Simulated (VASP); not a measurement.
A run of VASP 6.6.1 is set up as follows.

INCAR

```
SYSTEM = Pd2PtS3
PREC     = Accurate       ! precision mode
ENCUT    = 520            ! plane-wave cutoff, eV
EDIFF    = 1E-6           ! SCF threshold, eV
ISMEAR   = 0              ! smearing method
SIGMA    = 0.1            ! smearing width, eV
LREAL    = .False.        ! projectors in reciprocal space
LASPH    = .True.         ! aspherical terms in the spheres
NELM     = 60             ! most SCF steps
ALGO     = Normal         ! electronic algorithm
ISIF     = 2              ! what is computed and relaxed
LWAVE    = .False.        ! write WAVECAR
LCHARG   = .False.        ! write CHGCAR
GGA      = PE             ! functional
NBANDS   = 33             ! bands
```

The input KPOINTS:

```
regular mesh
0
Gamma
  12 12 8
  0 0 0
```

File POSCAR:

```
Pd2PtS3
1.0
    4.8905821040      0.0000000000      0.0000000000
   -2.4452910520      4.2353683413      0.0000000000
    0.0000000000      0.0000000000      4.6776947764
Pd Pt S
2 1 3
Direct
    0.3333333333      0.6666666667      0.5000000000
    0.6666666667      0.3333333333      0.5000000000
    0.0000000000      0.0000000000      0.5000000000
    0.3333333333      0.6666666667      0.0000000000
    0.6666666667      0.3333333333      0.0000000000
    0.0000000000      0.0000000000      0.0000000000
```

Potentials or basis: VASP PAW PBE potentials, release 64 (Pd, Pt, S).

Launch:

```sh
$ cat potpaw_PBE.64/Pd/POTCAR potpaw_PBE.64/Pt/POTCAR potpaw_PBE.64/S/POTCAR > POTCAR
$ mpirun -np 1 vasp_std > vasp.out
```

**Question.** Estimate the pressure.

**Answer.** -0.2 GPa.

**Question.** Predict the band gap on the k mesh.

**Answer.** Zero (bands 24 and 25 overlap by 3.09 eV).

Stress tensor (GPa, compression positive):
```
-0.22  0.00  0.00
 0.00 -0.22  0.00
 0.00  0.00 -0.05
```

Caveat: spin-orbit coupling is left out, which moves the levels of the heavy elements.

Time and hardware: the PBE single point behind this (6 atoms in its input) took 3.9 min of wall time on one MPI rank of AMD EPYC 7R13 (Zen 3). The host was shared with other jobs.
